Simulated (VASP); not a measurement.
# I (P6_3/mmc) in VASP: single point with PBEsol

Aim: the single point of I with PBEsol.

Program: VASP 6.6.1. These are calculated values, not measurements. Logs are shortened: lines on timing, memory, paths and dates and some standing lists are left out, and cuts for length are marked.

### 1 The cell of the first run

The structure is hexagonal, space group P6_3/mmc (No. 194). Conventional cell: a = 4.095 Å, b = 4.095 Å, c = 13.206 Å, α = 90.00°, β = 90.00°, γ = 120.00°. I (site symmetry -3m) has 12 I at 4.06 to 4.09 Å within 5.3 Å. Within 5.3 Å of I (site symmetry -6m2) lie 12 I at 4.06 to 4.09 Å.

### 2 Single point, PBEsol

File INCAR:

```
PREC = Accurate
ENCUT = 500
EDIFF = 1E-6
ISMEAR = 0
SIGMA = 0.1
LREAL = F
LASPH = T
NELM = 120
ALGO = Normal
ISIF = 2
LWAVE = F
LCHARG = F
GGA = PS
NBANDS = 22
GGA_COMPAT = F
```

File KPOINTS:

```
Automatic mesh
0
Gamma
  6 6 2
```

File POSCAR:

```
I
1.0
    4.0947195217      0.0000000000      0.0000000000
   -2.0473597608      3.5461311272      0.0000000000
    0.0000000000      0.0000000000     13.2062786440
I
4
Direct
    0.0000000000      0.0000000000      0.0000000000
    0.0000000000      0.0000000000      0.5000000000
    0.3333333333      0.6666666667      0.7500000000
    0.6666666667      0.3333333333      0.2500000000
```

Potentials or basis: VASP PAW PBE potentials, release 64 (I).

Launch:

```
$ cat potpaw_PBE.64/I/POTCAR > POTCAR
$ mpirun -np 1 vasp_std > vasp.out
```

OUTCAR:

```text
PREC = Accurate
   ENCUT = 500
   EDIFF = 1E-6
   ISMEAR = 0
   LREAL = F
   LASPH = T
   NELM = 120
   ISIF = 2
   GGA = PS

 ion  position               nearest neighbor table
   1  0.000  0.000  0.000-
   2  0.000  0.000  0.500-
   3  0.333  0.667  0.750-
   4  0.667  0.333  0.250-

  LATTYP: Found a hexagonal cell.
 ALAT       =     4.0947195217
 C/A-ratio  =     3.2251973729

  Lattice vectors:

 A1 = (   4.0947195217,   0.0000000000,   0.0000000000)
 A2 = (  -2.0473597608,   3.5461311272,   0.0000000000)
 A3 = (   0.0000000000,   0.0000000000,  13.2062786440)

Analysis of symmetry for initial positions (statically):
=====================================================================
 Subroutine PRICEL returns:
 Original cell was already a primitive cell.

 Routine SETGRP: Setting up the symmetry group for a
 hexagonal supercell.

 Subroutine GETGRP returns: Found 24 space group operations
 (whereof 12 operations were pure point group operations)
 out of a pool of 24 trial point group operations.

The static configuration has the point symmetry D_3d.
 The point group associated with its full space group is D_6h.

Analysis of symmetry for dynamics (positions and initial velocities):
=====================================================================
 Subroutine PRICEL returns:
 Original cell was already a primitive cell.

 Routine SETGRP: Setting up the symmetry group for a
 hexagonal supercell.

 Subroutine GETGRP returns: Found 24 space group operations
 (whereof 12 operations were pure point group operations)
 out of a pool of 24 trial point group operations.

The dynamic configuration has the point symmetry D_3d.
 The point group associated with its full space group is D_6h.

 Subroutine INISYM returns: Found 24 space group operations
 (whereof 12 operations are pure point group operations),
 and found     1 'primitive' translations

----------------------------------------------------------------------------------------

                                     Primitive cell

  volume of cell :     191.7606

  direct lattice vectors                    reciprocal lattice vectors
     4.094719522  0.000000000  0.000000000     0.244216971  0.140998734  0.000000000
    -2.047359761  3.546131127  0.000000000     0.000000000  0.281997468  0.000000000
     0.000000000  0.000000000 13.206278644     0.000000000  0.000000000  0.075721558

  length of vectors
     4.094719522  4.094719522 13.206278644     0.281997468  0.281997468  0.075721558

  position of ions in fractional coordinates (direct lattice)
     0.000000000  0.000000000  0.000000000
     0.000000000  0.000000000  0.500000000
     0.333333333  0.666666667  0.750000000
     0.666666667  0.333333333  0.250000000

  ion indices of the primitive-cell ions
   primitive index   ion index
                 1           1
                 2           2
                 3           3
                 4           4

----------------------------------------------------------------------------------------

 KPOINTS: Automatic mesh

Automatic generation of k-mesh.
 Grid dimensions read from file:
 generate k-points for:    6    6    2

 Generating k-lattice:

  Cartesian coordinates                     Fractional coordinates (reciprocal lattice)
     0.040702829  0.023499789  0.000000000     0.166666667  0.000000000  0.000000000
     0.000000000  0.046999578  0.000000000     0.000000000  0.166666667  0.000000000
     0.000000000  0.000000000  0.037860779     0.000000000  0.000000000  0.500000000

  Length of vectors
     0.046999578  0.046999578  0.037860779

  Shift w.r.t. Gamma in fractional coordinates (k-lattice)
     0.000000000  0.000000000  0.000000000

 Subroutine IBZKPT returns following result:
 ===========================================

 Found     14 irreducible k-points:

 Following reciprocal coordinates:
            Coordinates               Weight
  0.000000  0.000000  0.000000      1.000000
  0.166667  0.000000  0.000000      6.000000
  0.333333  0.000000  0.000000      6.000000
  0.500000  0.000000  0.000000      3.000000
  0.166667  0.166667  0.000000      6.000000
  0.333333  0.166667  0.000000     12.000000
  0.333333  0.333333  0.000000      2.000000
  0.000000  0.000000  0.500000      1.000000
  0.166667  0.000000  0.500000      6.000000
  0.333333  0.000000  0.500000      6.000000
  0.500000  0.000000  0.500000      3.000000
  0.166667  0.166667  0.500000      6.000000
  0.333333  0.166667  0.500000     12.000000
  0.333333  0.333333  0.500000      2.000000
   k-points           NKPTS =     14   k-points in BZ     NKDIM =     14   number of bands    NBANDS=     22
   number of dos      NEDOS =    301   number of ions     NIONS =      4
   total plane-waves  NPLWV =  86400
   dimension x,y,z NGX =    30 NGY =   30 NGZ =   96
   dimension x,y,z NGXF=    60 NGYF=   60 NGZF=  192
   ions per type =               4
   NGX,Y,Z   is equivalent  to a cutoff of  12.18, 12.18, 12.08 a.u.
   NGXF,Y,Z  is equivalent  to a cutoff of  24.36, 24.36, 24.17 a.u.
 SYSTEM =  unknown system
   PREC   = accura    normal or accurate (medium, high low for compatibility)
   ISTART =      0    job   : 0-new  1-cont  2-samecut
   ICHARG =      2    charge: 1-file 2-atom 10-const
   ISPIN  =      1    spin polarized calculation?
   LNONCOLLINEAR =      F non collinear calculations
   LSORBIT =      F    spin-orbit coupling
   LASPH  =      T    aspherical Exc in radial PAW
   ENCUT  =  500.0 eV  36.75 Ry    6.06 a.u.   7.47  7.47 24.08*2*pi/ulx,y,z
   NELM   =    120;   NELMIN=  2; NELMDL= -5     # of ELM steps
   EDIFF  = 0.1E-05   stopping-criterion for ELM
   LREAL  =      F    real-space projection
   EDIFFG = 0.1E-04   stopping-criterion for IOM
   NSW    =      0    number of steps for IOM
   IBRION =     -1    ionic relax: 0-MD 1-quasi-New 2-CG
   NFREE  =      0    steps in history (QN), initial steepest desc. (CG)
   ISIF   =      2    stress and relaxation
   ISYM   =      2    0-nonsym 1-usesym 2-fastsym
   POTIM  = 0.5000    time-step for ionic-motion
   TEBEG  =    0.0;   TEEND  =   0.0 temperature during run
   PSTRESS=    0.0 pullay stress
   NELECT =      28.0000    total number of electrons
   NUPDOWN=      -1.0000    fix difference up-down
   EMIN   =  10.00;   EMAX   =-10.00  energy-range for DOS
   EFERMI =   0.00;   METHOD = LEGACY
   ISMEAR =     0;   SIGMA  =   0.10  broadening in eV -4-tet -1-fermi 0-gaus
   EFERMI_NEDOS =   21; number of points for ismear=-14 and -15
   IALGO  =     38    algorithm
   IMIX   =      4    mixing-type and parameters
     AMIX     =   0.40;   BMIX     =  1.00
     AMIX_MAG =   1.60;   BMIX_MAG =  1.00
  volume/ion in A,a.u.               =      47.94       323.52
  Fermi-wavevector in a.u.,A,eV,Ry     =   0.862067  1.629070 10.111300  0.743160
  Thomas-Fermi vector in A             =   1.979814
   LORBIT       =      0    0 simple, 1 ext, 2 COOP (PROOUT), +10 PAW based schemes
   GGA     = PS    functional components
   LHFCALC =     F    Hartree Fock is set to
   AEXX    =    0.0000 exact exchange contribution
   IVDW    =     0    specifies the selected vdW correction
   LEPSILON=     F    determine dielectric tensor
   LRPA    =     F    only Hartree local field effects (RPA)
 non-spin polarized calculation
 Gauss-broadening in eV      SIGMA  =   0.10
  energy-cutoff  :      500.00
  volume of cell :      191.76
 maximum number of plane-waves:      4898
 NGX is ok and might be reduce to    30

 number of electron      27.9999994 magnetization

 Free energy of the ion-electron system (eV)
  ---------------------------------------------------
  ext. energy  EPLUGINS =         0.00000000
  ---------------------------------------------------
  free energy    TOTEN  =        -4.10200307 eV

  energy without entropy =       -4.03193833  energy(sigma->0) =       -4.06697070

 E-fermi :   0.9845     XC(G=0):  -7.9103

 val. band max:        0.9818294517   @ k =   0.3333   0.1667   0.5000
 cond. band min:       0.9870200926   @ k =   0.3333   0.0000   0.5000
 fundamental gap:      0.0051906409
 Fermi energy:         0.9844955942

 k-point     1 :       0.0000    0.0000    0.0000
  band No.  band energies     occupation
      1     -10.9321      2.00000
      2     -10.6314      2.00000
      3     -10.6225      2.00000
      4     -10.2726      2.00000
      5      -1.7400      2.00000
      6      -0.3544      2.00000
[... 14 lines left out ...]
     21      10.2052      0.00000
     22      10.2054      0.00000

 k-point     2 :       0.1667    0.0000    0.0000
  band No.  band energies     occupation
      1     -10.8065      2.00000
      2     -10.5324      2.00000
      3     -10.5233      2.00000
      4     -10.2099      2.00000
      5      -1.5215      2.00000
      6      -0.4613      2.00000
[... 14 lines left out ...]
     21       9.0785      0.00000
     22       9.4577      0.00000

 k-point     3 :       0.3333    0.0000    0.0000
  band No.  band energies     occupation
      1     -10.5098      2.00000
      2     -10.3193      2.00000
      3     -10.3094      2.00000
      4     -10.1034      2.00000
      5      -1.2150      2.00000
      6      -1.1931      2.00000
[... 14 lines left out ...]
     21       8.5034      0.00000
     22       9.0951      0.00000

 k-point     4 :       0.5000    0.0000    0.0000
  band No.  band energies     occupation
      1     -10.3071      2.00000
      2     -10.2058      2.00000
      3     -10.1932      2.00000
      4     -10.0870      2.00000
      5      -1.6785      2.00000
      6      -1.5753      2.00000
[... 14 lines left out ...]
     21       8.4052      0.00000
     22       8.9469      0.00000

 k-point     5 :       0.1667    0.1667    0.0000
  band No.  band energies     occupation
      1     -10.5931      2.00000
      2     -10.3748      2.00000
      3     -10.3653      2.00000
      4     -10.1251      2.00000
      5      -1.1205      2.00000
      6      -0.8663      2.00000
[... 14 lines left out ...]
     21       8.9038      0.00000
     22       8.9230      0.00000

 k-point     6 :       0.3333    0.1667    0.0000
  band No.  band energies     occupation
      1     -10.3166      2.00000
      2     -10.2055      2.00000
      3     -10.1947      2.00000
      4     -10.0811      2.00000
      5      -1.4148      2.00000
      6      -1.3288      2.00000
[... 14 lines left out ...]
     21       8.9453      0.00000
     22       9.2617      0.00000

 k-point     7 :       0.3333    0.3333    0.0000
  band No.  band energies     occupation
      1     -10.1473      2.00000
      2     -10.1473      2.00000
      3     -10.1396      2.00000
      4     -10.1360      2.00000
      5      -1.1465      2.00000
      6      -0.9496      2.00000
[... 14 lines left out ...]
     21       8.6762      0.00000
     22      10.0165      0.00000

 k-point     8 :       0.0000    0.0000    0.5000
  band No.  band energies     occupation
      1     -10.8469      2.00000
      2     -10.8469      2.00000
      3     -10.3827      2.00000
      4     -10.3827      2.00000
      5      -1.3577      2.00000
      6      -1.3577      2.00000
[... 14 lines left out ...]
     21      10.2091      0.00000
     22      10.2093      0.00000

 k-point     9 :       0.1667    0.0000    0.5000
  band No.  band energies     occupation
      1     -10.7283      2.00000
      2     -10.7283      2.00000
      3     -10.3079      2.00000
      4     -10.3079      2.00000
      5      -1.2153      2.00000
      6      -1.2153      2.00000
[... 14 lines left out ...]
     21       9.3270      0.00000
     22       9.3270      0.00000

 k-point    10 :       0.3333    0.0000    0.5000
  band No.  band energies     occupation
      1     -10.4540      2.00000
      2     -10.4540      2.00000
      3     -10.1669      2.00000
      4     -10.1669      2.00000
      5      -1.1992      2.00000
      6      -1.1992      2.00000
[... 14 lines left out ...]
     21       8.6150      0.00000
     22       8.6150      0.00000

 k-point    11 :       0.5000    0.0000    0.5000
  band No.  band energies     occupation
      1     -10.2762      2.00000
      2     -10.2762      2.00000
      3     -10.1204      2.00000
      4     -10.1204      2.00000
      5      -1.5483      2.00000
      6      -1.5483      2.00000
[... 14 lines left out ...]
     21       8.0839      0.00000
     22       8.0839      0.00000

 k-point    12 :       0.1667    0.1667    0.5000
  band No.  band energies     occupation
      1     -10.5298      2.00000
      2     -10.5298      2.00000
      3     -10.1994      2.00000
      4     -10.1994      2.00000
      5      -1.0766      2.00000
      6      -1.0766      2.00000
[... 14 lines left out ...]
     21       9.2115      0.00000
     22       9.2115      0.00000

 k-point    13 :       0.3333    0.1667    0.5000
  band No.  band energies     occupation
      1     -10.2828      2.00000
      2     -10.2828      2.00000
      3     -10.1161      2.00000
      4     -10.1161      2.00000
      5      -1.3009      2.00000
      6      -1.3009      2.00000
[... 14 lines left out ...]
     21       8.6445      0.00000
     22       8.6445      0.00000

 k-point    14 :       0.3333    0.3333    0.5000
  band No.  band energies     occupation
      1     -10.1474      2.00000
      2     -10.1474      2.00000
      3     -10.1378      2.00000
      4     -10.1378      2.00000
      5      -1.1122      2.00000
      6      -1.1122      2.00000
[... 14 lines left out ...]
     21       9.4321      0.00000
     22       9.4321      0.00000

------------------------ aborting loop because EDIFF is reached ----------------------------------------

  FORCE on cell =-STRESS in cart. coord.  units (eV):
  Direction    XX          YY          ZZ          XY          YZ          ZX
  --------------------------------------------------------------------------------------
  -------------------------------------------------------------------------------------
  Total       -4.9938067     -4.9938067     -5.3602828     -0.0000000      0.0000000      0.0000000
  in kB      -41.7237084    -41.7237084    -44.7856495     -0.0000000      0.0000000      0.0000000
  external PRESSURE =     -42.7443555 kB  Pullay stress =       0.0000000 kB

 VOLUME and BASIS-vectors are now :
 -----------------------------------------------------------------------------
  energy-cutoff  :      500.00
  volume of cell :      191.76
      direct lattice vectors                 reciprocal lattice vectors
     4.094719522  0.000000000  0.000000000     0.244216971  0.140998734  0.000000000
    -2.047359761  3.546131127  0.000000000     0.000000000  0.281997468  0.000000000
     0.000000000  0.000000000 13.206278644     0.000000000  0.000000000  0.075721558

 POSITION                                       TOTAL-FORCE (eV/Angst)
 -----------------------------------------------------------------------------------
      0.00000      0.00000      0.00000         0.000000      0.000000     -0.000000
      0.00000      0.00000      6.60314        -0.000000      0.000000     -0.000000
     -0.00000      2.36409      9.90471        -0.000000      0.000000      0.000000
      2.04736      1.18204      3.30157         0.000000      0.000000     -0.000000
 -----------------------------------------------------------------------------------
    total drift:                                0.000000     -0.000000     -0.000000

  FREE ENERGIE OF THE ION-ELECTRON SYSTEM (eV)
  ---------------------------------------------------
  free  energy   TOTEN  =        -4.1020030691 eV

  energy  without entropy=       -4.0319383282  energy(sigma->0) =       -4.06697070
```

It took 89 s on 1 thread of Intel Xeon 8481C, shared host; peak memory 0.27 GiB.

Results:

```yaml
Free_energy: -4.1020 eV
Pressure: -4.3 GPa
Band_gap_on_the_k_mesh: zero (bands 14 and 15 overlap by 0.88 eV)
```

Caveat: the cell stands under tension; the PAW data sets were made with another functional, which shifts forces and pressure a little; spin-orbit coupling is left out, which moves the levels of the heavy elements; this functional lacks dispersion, which binds layers or chains, so the pressure and a relaxed spacing across them are unreliable.
